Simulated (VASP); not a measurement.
Here is a VASP 6.6.1 calculation.

INCAR

```
PREC     = Accurate       # precision mode
ENCUT    = 500            # plane-wave cutoff, eV
EDIFF    = 1E-6           # SCF threshold, eV
ISMEAR   = 0              # smearing method
SIGMA    = 0.15           # smearing width, eV
LREAL    = F              # projectors in reciprocal space
LASPH    = T              # aspherical terms in the spheres
NELM     = 120            # most SCF steps
ALGO     = Normal         # electronic algorithm
ISIF     = 2              # what is computed and relaxed
LWAVE    = F              # write WAVECAR
LCHARG   = F              # write CHGCAR
GGA      = PE             # functional
IVDW     = 12             # dispersion correction
NBANDS   = 46             # bands
GGA_COMPAT= F
```

The input KPOINTS:

```
regular mesh
0
Gamma
  13 13 3
```

Contents of POSCAR:

```
TiS2
1.0
   -3.3590627870      0.0000000000      0.0000000000
   -1.6795313935     -2.9090337065      0.0000000000
    0.0000000000      0.0000000000     17.2942886415
Ti S
3 6
Direct
    0.3333333333      0.3333333333      0.4783165409
    0.3333333333      0.3333333333      0.7972245608
    0.3333333333      0.3333333333      0.1594085211
    0.6666666667      0.6666666667      0.5609385983
    0.6666666667      0.6666666667      0.8798424787
    0.6666666667      0.6666666667      0.2420308130
    0.0000000000      0.0000000000      0.7146022689
    0.0000000000      0.0000000000      0.0767906032
    0.0000000000      0.0000000000      0.3956944835
```

Potentials or basis: VASP PAW PBE potentials, release 64 (Ti_sv, S).

Command:

```sh
$ cat potpaw_PBE.64/Ti_sv/POTCAR potpaw_PBE.64/S/POTCAR > POTCAR
$ mpirun -np 1 vasp_std > vasp.out
```

(1) What does it give for the largest force?

(2) Predict the pressure.

(3) Predict the dispersion energy per atom.

(4) Estimate the band gap on the k mesh.

Results:

(1) 0.178 eV/Å.

(2) -0.1 GPa.

(3) -0.393 eV.

(4) zero (bands 36 and 37 overlap by 0.26 eV).

Caveat: the cell differs from its parent crystal (the distance across one plane changed).

The PBE+D3(BJ) single point behind this (9 atoms in its input) took 9.2 min of wall time on one MPI rank of virtual AMD Turin. The host was shared, so the time is rough.
